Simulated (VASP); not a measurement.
# Ni (Fm-3m) in VASP: a series of runs, part 2 of 2

VASP 6.6.1.

## (3) Single point, revPBE (volume scaled by 0.88)

File INCAR:

```
ALGO = Normal
EDIFF = 1E-6
ENCUT = 520
GGA = RE
ISIF = 2
ISMEAR = -1
LASPH = T
LCHARG = F
LREAL = F
LWAVE = F
NBANDS = 11
NELM = 100
PREC = Accurate
SIGMA = 0.1
```

File KPOINTS:

```
k-points
0
Gamma
  25 25 25
```

File POSCAR:

```
Ni
1.0
    0.0000000000      1.6954127464      1.6954127464
    1.6954127464      0.0000000000      1.6954127464
    1.6954127464      1.6954127464      0.0000000000
Ni
1
Direct
    0.0000000000      0.0000000000      0.0000000000
```

Potentials or basis: VASP PAW PBE potentials, release 64 (Ni).

Started as:

```bash
$ cat potpaw_PBE.64/Ni/POTCAR > POTCAR
$ mpirun -np 1 vasp_std > vasp.out
```

Wall time 31 s (1 thread of Intel Xeon Platinum 8375C at 2.90GHz (Ice Lake), shared host); peak memory 0.16 GiB.

The run converged. Its results:

* Free energy: -4.9340 eV
* Pressure: 32.5 GPa
* Band gap on the k mesh: zero (band 5 reaches 11.16 eV, above the bottom of band 6 at 10.02 eV)

Levels at points of the mesh, in eV from the Fermi level:
```tsv
k point	band 2	band 3	band 4	band 5	band 6	band 7	band 8	band 9
(0.00, 0.00, 0.00)	-2.19	-2.19	-2.19	-0.91	-0.91	24.70	29.53	29.53
```

Caveat: the cell differs from its parent crystal (volume scaled by 0.88); the PAW data sets were made with another functional, which shifts forces and pressure a little; the run has no spin polarisation.

## (4) Single point, revPBE (volume scaled by 0.92)

File INCAR:

```
SYSTEM = Ni
  PREC = Accurate
  ENCUT = 520
  EDIFF = 1E-6
  ISMEAR = -1
  SIGMA = 0.1
  LREAL = .FALSE.
  LASPH = .TRUE.
  NELM = 60
  ALGO = Normal
  ISIF = 2
  LWAVE = .FALSE.
  LCHARG = .FALSE.
  GGA = RE
  NBANDS = 11
```

File KPOINTS:

```
regular mesh
0
G
  25 25 25
  0 0 0
```

File POSCAR:

```
Ni
1.0
    0.0000000000      1.7207211455      1.7207211455
    1.7207211455      0.0000000000      1.7207211455
    1.7207211455      1.7207211455      0.0000000000
Ni
1
Direct
    0.0000000000      0.0000000000      0.0000000000
```

Potentials or basis: VASP PAW PBE potentials, release 64 (Ni).

Started as:

```bash
$ cat potpaw_PBE.64/Ni/POTCAR > POTCAR
$ mpirun -np 1 vasp_std > vasp.out
```

OUTCAR:

```text
SYSTEM = Ni
   PREC = Accurate
   ENCUT = 520
   EDIFF = 1E-6
   ISMEAR = -1
   LREAL = .FALSE.
   LASPH = .TRUE.
   NELM = 60
   ISIF = 2
   GGA = RE

 ion  position               nearest neighbor table
   1  0.000  0.000  0.000-

  LATTYP: Found a face centered cubic cell.
 ALAT       =     3.4414422910

  Lattice vectors:

 A1 = (   0.0000000000,   1.7207211455,   1.7207211455)
 A2 = (   1.7207211455,   0.0000000000,   1.7207211455)
 A3 = (   1.7207211455,   1.7207211455,   0.0000000000)

Analysis of symmetry for initial positions (statically):
=====================================================================
 Subroutine PRICEL returns:
 Original cell was already a primitive cell.

 Routine SETGRP: Setting up the symmetry group for a
 face centered cubic supercell.

 Subroutine GETGRP returns: Found 48 space group operations
 (whereof 48 operations were pure point group operations)
 out of a pool of 48 trial point group operations.

The static configuration has the point symmetry O_h .

Analysis of symmetry for dynamics (positions and initial velocities):
[... 164 lines left out ...]

 k-point     1 :       0.0000    0.0000    0.0000
  band No.  band energies     occupation
      1       0.9547      2.00000
      2       8.2300      2.00000
      3       8.2300      2.00000
      4       8.2300      2.00000
      5       9.4330      1.99960
      6       9.4330      1.99960
      7      34.6079      0.00000
      8      39.0984      0.00000
      9      39.0984      0.00000
     10      39.0984      0.00000
     11      42.3467      0.00000
[... 309 lines left out ...]
 k-point    24 :       0.4400    0.0400    0.0000
  band No.  band energies     occupation
      1       5.3908      2.00000
      2       8.1711      2.00000
      3       8.2396      2.00000
      4       9.0708      1.99999
      5      10.2032      1.38318
      6      10.3768      0.56664
      7      18.0631      0.00000
      8      33.0053      0.00000
      9      35.3575      0.00000
     10      36.4224      0.00000
     11      39.6790      0.00000

 [... further k-points ...]

------------------------ aborting loop because EDIFF is reached ----------------------------------------

  FORCE on cell =-STRESS in cart. coord.  units (eV):
  Direction    XX          YY          ZZ          XY          YZ          ZX
  --------------------------------------------------------------------------------------
  -------------------------------------------------------------------------------------
  Total        1.2162662      1.2162662      1.2162662      0.0000000     -0.0000000     -0.0000000
  in kB      191.2395610    191.2395610    191.2395610      0.0000000     -0.0000000     -0.0000000
  external PRESSURE =     191.2395610 kB  Pullay stress =       0.0000000 kB

 VOLUME and BASIS-vectors are now :
 -----------------------------------------------------------------------------
  energy-cutoff  :      520.00
  volume of cell :       10.19
      direct lattice vectors                 reciprocal lattice vectors
     0.000000000  1.720721145  1.720721145    -0.290575844  0.290575844  0.290575844
     1.720721145  0.000000000  1.720721145     0.290575844 -0.290575844  0.290575844
     1.720721145  1.720721145  0.000000000     0.290575844  0.290575844 -0.290575844

 POSITION                                       TOTAL-FORCE (eV/Angst)
 -----------------------------------------------------------------------------------
      0.00000      0.00000      0.00000        -0.000000     -0.000000     -0.000000
 -----------------------------------------------------------------------------------
    total drift:                                0.000000     -0.000000     -0.000000

  FREE ENERGIE OF THE ION-ELECTRON SYSTEM (eV)
  ---------------------------------------------------
  free  energy   TOTEN  =        -5.0045060950 eV

  energy  without entropy=       -4.9211690920  energy(sigma->0) =       -4.96283759
```

OSZICAR:

```text
N       E                     dE             d eps       ncg     rms          rms(c)
DAV:   1     0.295383556257E+02    0.29538E+02   -0.49248E+03 10360   0.127E+03
DAV:   2    -0.501871898818E+01   -0.34557E+02   -0.32623E+02 10373   0.174E+02
DAV:   3    -0.596571478733E+01   -0.94700E+00   -0.93832E+00 11317   0.332E+01
DAV:   4    -0.597331672980E+01   -0.76019E-02   -0.75997E-02 11126   0.268E+00
DAV:   5    -0.597347027201E+01   -0.15354E-03   -0.15354E-03 11426   0.366E-01    0.101E+01
DAV:   6    -0.526955170814E+01    0.70392E+00   -0.12646E+01 12154   0.506E+01    0.531E+00
DAV:   7    -0.502419077247E+01    0.24536E+00   -0.20071E+00 12055   0.189E+01    0.204E+00
DAV:   8    -0.500588007612E+01    0.18311E-01   -0.28810E-02 13968   0.173E+00    0.498E-01
DAV:   9    -0.500449381186E+01    0.13863E-02   -0.15977E-03 14757   0.275E-01    0.793E-02
DAV:  10    -0.500450969129E+01   -0.15879E-04   -0.13116E-05 10918   0.447E-02    0.267E-02
DAV:  11    -0.500450591266E+01    0.37786E-05   -0.18151E-07  7647   0.472E-03    0.298E-03
DAV:  12    -0.500450609500E+01   -0.18234E-06   -0.20693E-08  5485   0.158E-03
   1 F= -.50045061E+01 E0= -.49628376E+01  d E =-.833370E-01
```

It took 30 s on 1 thread of Intel Xeon Platinum 8375C at 2.90GHz (Ice Lake), shared host; peak memory 0.16 GiB.

Results:

```
Free energy            : -5.0045 eV
Pressure               : 19.1 GPa
Band gap on the k mesh : zero (band 5 reaches 10.45 eV, above the bottom of band 6 at 9.38 eV)
```

Caveat: the cell differs from its parent crystal (volume scaled by 0.92); the PAW data sets were made with another functional, which shifts forces and pressure a little; the run has no spin polarisation.

## (5) Single point, revPBE (volume scaled by 0.96)

File INCAR:

```
SYSTEM = Ni
PREC = Accurate
ENCUT = 520
EDIFF = 1E-6
ISMEAR = -1
SIGMA = 0.1
LREAL = .FALSE.
LASPH = .TRUE.
NELM = 80
ALGO = Normal
ISIF = 2
LWAVE = .FALSE.
LCHARG = .FALSE.
GGA = RE
NBANDS = 11
```

File KPOINTS:

```
Automatic mesh
0
G
  25 25 25
  0 0 0
```

File POSCAR:

```
Ni
1.0
    0.0000000000      1.7453061977      1.7453061977
    1.7453061977      0.0000000000      1.7453061977
    1.7453061977      1.7453061977      0.0000000000
Ni
1
Direct
    0.0000000000      0.0000000000      0.0000000000
```

Started as:

```bash
$ cat potpaw_PBE.64/Ni/POTCAR > POTCAR
$ mpirun -np 1 vasp_std > vasp.out
```

Run time: 32 s. Hardware: 1 thread of Intel Xeon Platinum 8375C at 2.90GHz (Ice Lake), shared host; peak memory 0.16 GiB.

It converged, with:

```yaml
Free_energy: -5.0421 eV
Pressure: 8.6 GPa
Band_gap_on_the_k_mesh: zero (band 5 reaches 9.80 eV, above the bottom of band 6 at 8.80 eV)
```

Levels at points of the mesh, in eV from the Fermi level:
| k point | band 2 | band 3 | band 4 | band 5 | band 6 | band 7 | band 8 | band 9 |
| --- | --- | --- | --- | --- | --- | --- | --- | --- |
| (0.00, 0.00, 0.00) | -1.93 | -1.93 | -1.93 | -0.80 | -0.80 | 23.96 | 28.13 | 28.13 |

Caveat: the cell differs from its parent crystal (volume scaled by 0.96); the PAW data sets were made with another functional, which shifts forces and pressure a little; the run has no spin polarisation. Spin polarisation is off, so any magnetic state and its effect on volume and gap are missing.

## (6) Single point, revPBE

This run uses another cell than the first one, of 11.08 Å³/atom, 1.012 times its volume.

File INCAR:

```
  PREC = Accurate
  ENCUT = 520
  EDIFF = 1E-6
  ISMEAR = -1
  SIGMA = 0.1
  LREAL = F
  LASPH = T
  NELM = 80
  ALGO = Normal
  ISIF = 2
  LWAVE = F
  LCHARG = F
  GGA = RE
  NBANDS = 11
```

File KPOINTS:

```
Automatic mesh
0
Gamma
  25 25 25
```

File POSCAR:

```
Ni
1.0
    0.0000000000      1.7692174731      1.7692174731
    1.7692174731      0.0000000000      1.7692174731
    1.7692174731      1.7692174731      0.0000000000
Ni
1
Direct
    0.0000000000      0.0000000000      0.0000000000
```

Potentials or basis: VASP PAW PBE potentials, release 64 (Ni).

Started as:

```bash
$ cat potpaw_PBE.64/Ni/POTCAR > POTCAR
$ mpirun -np 1 vasp_std > vasp.out
```

Run time: 37 s. Hardware: 1 thread of Intel Xeon Platinum 8375C at 2.90GHz (Ice Lake), shared host; peak memory 0.17 GiB.

The run converged. Its results:

```
Free energy            : -5.0538 eV
Pressure               : 0.3 GPa
Band gap on the k mesh : zero (band 5 reaches 9.20 eV, above the bottom of band 6 at 8.27 eV)
```

Levels at points of the mesh, in eV from the Fermi level:
```
           k point  band 1  band 2  band 3  band 4  band 5  band 6  band 7  band 8  band 9  band 10
(0.00, 0.00, 0.00)   -8.73   -1.82   -1.82   -1.82   -0.76   -0.76   23.62   27.47   27.47    27.47
```

Caveat: the PAW data sets were made with another functional, which shifts forces and pressure a little; the run has no spin polarisation.

## (7) Overview

```csv
task,cell,k mesh,cutoff (eV),gap on the mesh (eV),pressure (GPa)
relaxation of cell and atoms,"relaxed from a = 2.492 Å, angles 60.0°, 1 atom",15 × 15 × 15,600,none,0.0
single point,"a = 2.398 Å, angles 60.0°, 1 atom",25 × 25 × 25,520,none,32.5
single point,"a = 2.433 Å, angles 60.0°, 1 atom",25 × 25 × 25,520,none,19.1
single point,"a = 2.468 Å, angles 60.0°, 1 atom",25 × 25 × 25,520,none,8.6
single point,"a = 2.502 Å, angles 60.0°, 1 atom",25 × 25 × 25,520,none,0.3
```

Alike in all rows: level revPBE; potentials or basis VASP PAW PBE potentials, release 64 (Ni); no spin polarisation; smearing fermi-dirac 0.1 eV.

Caveats: the PAW data sets were made with another functional, which shifts forces and pressure a little; the run has no spin polarisation.

Total energies depend on the potentials used, so only differences within one code and one set of settings carry meaning.
